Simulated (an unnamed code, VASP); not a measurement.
## One calculation of CdSe, two programs

```
Cd Se
1.0
     4.38413    0.00000    0.00000
    -2.19207    3.79677    0.00000
     0.00000    0.00000    7.14741
Cd Se
2 2
Direct
  0.33333 0.66667 0.99952
  0.66667 0.33333 0.49952
  0.33333 0.66667 0.37548
  0.66667 0.33333 0.87548
```

Change from the starting cell: hydrostatic strain +1.0%.

Alike in both runs: task single point; functional r2SCAN; k mesh 12 × 12 × 4; no spin polarisation.

|  | VASP | unnamed code |
| --- | --- | --- |
| version | VASP 6.6.1 | unnamed code |
| potentials or method | VASP PAW PBE potentials, release 64 (Cd, Se) | plane waves, PAW |
| plane-wave cutoff (eV) | 550 | 500 |
| occupations | gaussian, width 0.01 eV | fixed |
| valence electrons in the cell | 36 | 72 |

VASP gave:

- gap on the k mesh at the Fermi level (eV): 1.02
- pressure (GPa): -1.2

**Question.** Which values does the unnamed code return?

**Answer.** gap on the k mesh at the Fermi level (eV): 1.03; pressure (GPa): -1.4.

VASP's potentials were made for PBE, not for r2SCAN. VASP's potentials hold 36 valence electrons a cell and the unnamed code's 72, so a difference there can come from the potentials and not from the codes.

How long it took:

- unnamed code: 20 s of wall time on 2 threads of an AMD EPYC 7R13 (Zen 3), started by `dft run input.yaml --threads 2 --pin off --max-ram 20275MiB --backend cpu --events-out ev --progress --plain --runs-dir out`.

Each run was timed once on a shared host, so it is rough. A time includes anything else that the run computed. The unnamed code was a development build. These times show the scale of the cost.
